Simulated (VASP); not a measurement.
Wanted: the native input for a VASP 6.6.1 run.

```
Task                   : single point
Functional             : PBEsol
Potentials or basis    : VASP PAW PBE potentials, release 64 (Hg, Te)
Cutoff                 : 500 eV
k mesh                 : 5 × 5 × 2
Occupations            : fermi-dirac, width 0.02 eV
Spin                   : no spin polarisation
Dipole correction      : no
Further INCAR settings : ALGO = Normal; EDIFF = 1e-06; NBANDS = 36
```

The structure of HgTe lies in POSCAR:

```
HgTe
1.0
    4.8521669580      0.0000000000      0.0000000000
   -2.4260834790      4.2020994620      0.0000000000
    0.0000000000      0.0000000000      9.6119827608
Hg Te
3 3
Direct
    0.6883190000      0.6883190000      0.0000000000
    0.3116810000      0.0000000000      0.6666666667
    0.0000000000      0.3116810000      0.3333333333
    0.5137170000      0.5137170000      0.5000000000
    0.4862830000      0.0000000000      0.1666666667
    0.0000000000      0.4862830000      0.8333333333
```

The input as run:

INCAR

```
PREC     = Accurate       # precision mode
ENCUT    = 500            # plane-wave cutoff, eV
EDIFF    = 1E-6           # SCF threshold, eV
ISMEAR   = -1             # smearing method
SIGMA    = 0.02           # smearing width, eV
LREAL    = False          # projectors in reciprocal space
LASPH    = True           # aspherical terms in the spheres
NELM     = 120            # most SCF steps
ALGO     = Normal         # electronic algorithm
ISIF     = 2              # what is computed and relaxed
LWAVE    = False          # write WAVECAR
LCHARG   = True           # write CHGCAR
GGA      = PS             # functional
LELF     = True           # ELF
LVHAR    = True         
NBANDS   = 36             # bands
GGA_COMPAT= False
```

KPOINTS

```
regular mesh
0
Gamma
  5 5 2
```

Potentials or basis: VASP PAW PBE potentials, release 64 (Hg, Te).

Run with:

```bash
$ cat potpaw_PBE.64/Hg/POTCAR potpaw_PBE.64/Te/POTCAR > POTCAR
$ mpirun -np 1 vasp_std > vasp.out
```

Results of the run:

The pressure is -0.9 GPa. The largest force is 0.047 eV/Å and the band gap on the k mesh is 0.67 eV.

Caveat: the PAW data sets were made with another functional, which shifts forces and pressure a little; spin-orbit coupling is left out, which moves the levels of the heavy elements.

Run time: 60 s on 1 thread of Intel Xeon 8481C (shared host), peak memory 0.31 GiB.
